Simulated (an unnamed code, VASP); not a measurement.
**Two plane-wave programs on Se**

```
CELL_PARAMETERS angstrom
4.65387 0.00000 0.00000
-2.32694 4.03037 0.00000
0.00000 0.00000 3.10517
ATOMIC_POSITIONS crystal
Se 0.00000 0.00000 0.00000
Se 0.33333 0.66667 0.50000
Se 0.66667 0.33333 0.50000
```

Alike in both runs: functional LDA; k mesh 7 × 7 × 10; occupations fermi-dirac, width 0.1 eV; no spin polarisation.

The unnamed code relaxed the structure, and its values are those at the end. VASP's run is a single point on that final structure, the one shown.

|  | VASP | unnamed code |
| --- | --- | --- |
| version | VASP 6.6.1 | unnamed code |
| potentials or method | VASP PAW LDA potentials, release 64 (Se) | plane waves (420 eV) with PAW, scalar-relativistic |
| plane-wave cutoff (eV) | 520 | 420 |
| valence electrons in the cell | 18 | 48 |

The unnamed code gave:

```
pressure (GPa) : 0.0
```

Problem. Estimate VASP's values.

Solution. Pressure (GPa): 0.2.

The unnamed code warns that its potentials were made for another functional, while VASP's fit it. LDA's correlation is that of Perdew and Zunger in VASP and of Perdew and Wang (1992) in the unnamed code. VASP's potentials hold 18 valence electrons a cell and the unnamed code's 48, so a difference there can come from the potentials and not from the codes.

Run times:

|  | unnamed code | VASP |
| --- | --- | --- |
| wall time | 24 s | not given |
| run on | 2 threads | 1 core |
| processor | AMD EPYC 7R43 (Zen 3) | AMD EPYC 9R45 (Zen 5) |
| launch command | `dft run input.yaml --threads 2 --pin off --max-ram 5120MiB --backend cpu --events-out ev --progress --plain --runs-dir out` | `mpirun -np 1 vasp_std > vasp.out` |

Each run was timed once on a shared host, so it is rough. The unnamed code's time covers its whole relaxation, of 11 steps. The unnamed code was a development build. These times show the scale of the cost.
